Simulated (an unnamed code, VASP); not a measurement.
## Two plane-wave programs on Ge

Contents of POSCAR:

```
Ge
1.0
    0.0000000000      2.8311770088      2.8311770088
    2.8311770088      0.0000000000      2.8311770088
    2.8311770088      2.8311770088      0.0000000000
Ge
2
Direct
    0.0000000000      0.0000000000      0.0000000000
    0.2500000000      0.2500000000      0.2500000000
```

Contents of INCAR.step1:

```
  ALGO = Normal
  EDIFF = 1E-5
  ENCUT = 520
  GGA = PE
  ISIF = 2
  ISMEAR = -1
  LASPH = T
  LCHARG = F
  LREAL = F
  LWAVE = T
  NBANDS = 21
  NELM = 60
  PREC = Accurate
  SIGMA = 0.05
```

Contents of INCAR.step2:

```
  ALGO = Normal
  EDIFF = 1E-6
  ENCUT = 520
  GGA = PE
  HFSCREEN = 0.2079
  ISIF = 2
  ISMEAR = -1
  ISTART = 1
  LASPH = T
  LCHARG = F
  LHFCALC = T
  LREAL = F
  LWAVE = F
  NBANDS = 21
  NELM = 60
  PREC = Accurate
  PRECFOCK = Normal
  SIGMA = 0.05
```

KPOINTS

```
k-points
0
Gamma
  4 4 4
```

Input for the unnamed code:

```yaml
crystal:
  lattice:
    - [0.0, 2.831177008776, 2.831177008776]
    - [2.831177008776, 0.0, 2.831177008776]
    - [2.831177008776, 2.831177008776, 0.0]
  atoms:
    - { symbol: Ge, position: [0.0, 0.0, 0.0] }
    - { symbol: Ge, position: [0.25, 0.25, 0.25] }
kpoints:
  mp_grid: { grid: [4, 4, 4] }
hamiltonian:
  xc: hse06
  pseudopotentials: { kind: paw }
scf:
  occupations: { method: fermi_dirac, width: 0.05 }
  convergence: { dr2_threshold: "1e-10 eV" }
  exx: { energy_threshold: "2e-8 eV", singularity: regularized }
output:
  forces: true
  stress: true
  eigenvalues: true
```

Alike in both runs: task single point; functional HSE06; k mesh 4 × 4 × 4; occupations fermi-dirac, width 0.05 eV; no spin polarisation.

|  | VASP | unnamed code |
| --- | --- | --- |
| version | VASP 6.6.1 | unnamed-code development build |
| potentials or method | VASP PAW PBE potentials, release 64 (Ge_d), cutoff 520 eV | plane waves, PAW datasets (generated soft set 1) |
| valence electrons in the cell | 28 | 28 |

```csv
,VASP,unnamed code,unnamed code less VASP
gap on the k mesh at the Fermi level (eV),0.87,0.87,-0.006
```

The k mesh is coarse, so the values compare programs but aren't converged.

Launch command: `mpirun -np 1 vasp_std > vasp.out`.
